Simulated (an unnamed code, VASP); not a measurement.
Y3B2 in VASP and in the unnamed code

Contents of INCAR:

```
SYSTEM = Y3B2
PREC = Accurate
ENCUT = 600
EDIFF = 1E-6
ISMEAR = 0
SIGMA = 0.1
LREAL = .FALSE.
LASPH = .TRUE.
NELM = 100
ALGO = Normal
ISIF = 3
LWAVE = .FALSE.
LCHARG = .FALSE.
GGA = PE
IBRION = 2
NSW = 90
EDIFFG = -0.04
```

Contents of KPOINTS:

```
Automatic mesh
0
G
  6 6 4
  0 0 0
```

Contents of POSCAR:

```
Y3B2
1.0
    4.7660135500      0.0000000000      0.0000000000
   -2.3830067800      4.1274888100      0.0000000000
    0.0000000000      0.0000000000      4.3497475800
Y B
3 2
Direct
    0.3333333300      0.6666666700      0.9268482300
    0.6666666700      0.3333333300      0.9268482300
    0.0000000000      0.0000000000      0.0335862200
    0.3333333300      0.6666666700      0.4914142100
    0.6666666700      0.3333333300      0.4914142100
```

Input for the unnamed code:

```yaml
crystal:
  lattice:
    - [4.76601355, 0.0, 0.0]
    - [-2.38300678, 4.12748881, 0.0]
    - [0.0, 0.0, 4.34974758]
  atoms:
    - { symbol: "Y", position: [0.33333333, 0.66666667, 0.92684823] }
    - { symbol: "Y", position: [0.66666667, 0.33333333, 0.92684823] }
    - { symbol: "Y", position: [0.0, 0.0, 0.03358622] }
    - { symbol: B, position: [0.33333333, 0.66666667, 0.49141421] }
    - { symbol: B, position: [0.66666667, 0.33333333, 0.49141421] }
basis:
  ecutwfc: 420
kpoints:
  mp_grid: { grid: [6, 6, 4] }
hamiltonian:
  xc: pbe
scf:
  occupations: { method: gaussian, width: 0.1 }
  lower_state_search: "off"
output:
  forces: true
  stress: true
  eigenvalues: true
relax:
  adjacent_minimum: "off"
  f_tol: 0.04
  max_steps: 70
  cell: { stress_tol: 0.4 }
```

Alike in both runs: task relaxation of cell and atoms; functional PBE; k mesh 6 × 6 × 4; occupations gaussian, width 0.1 eV; no spin polarisation.

|  | VASP | unnamed code |
| --- | --- | --- |
| version | VASP 6.6.1 | unnamed code |
| potentials or method | VASP PAW PBE potentials, release 64 (Y_sv, B), cutoff 600 eV | scalar-relativistic, plane waves, PAW |
| valence electrons in the cell | 39 | 39 |

VASP gave:

* gap on the k mesh at the Fermi level, each at its own relaxed structure (eV): none
* relaxed volume (Å³/atom): 21.43
* relaxed length of the cell vector where the two differ most in proportion (Å): 4.910

Problem. Estimate the unnamed code's values.

Solution. gap on the k mesh at the Fermi level, each at its own relaxed structure (eV): none; relaxed volume (Å³/atom): 21.48; relaxed length of the cell vector where the two differ most in proportion (Å): 4.919.

A gap of «none» marks a metal or a gap that the smearing closes.

The k mesh is coarse, so the values compare programs but aren't converged. Noted on VASP's run: the volume moved by over 15 %.

How long it took:

|  | VASP | unnamed code |
| --- | --- | --- |
| wall time | not given | 38 s |
| run on | 1 core | 1 thread |
| processor | virtual AMD Turin | Intel Xeon at 2.7 GHz |
| launch command | `mpirun -np 1 vasp_std > vasp.out` | `dft run input.yaml --threads 1 --pin off --max-ram 2560MiB --backend cpu --events-out ev --progress --plain --runs-dir out` |

Each time is that of a single run on a host shared with other jobs, which can slow it. The unnamed code's time covers its whole relaxation, of 11 steps. The unnamed code was a development build.
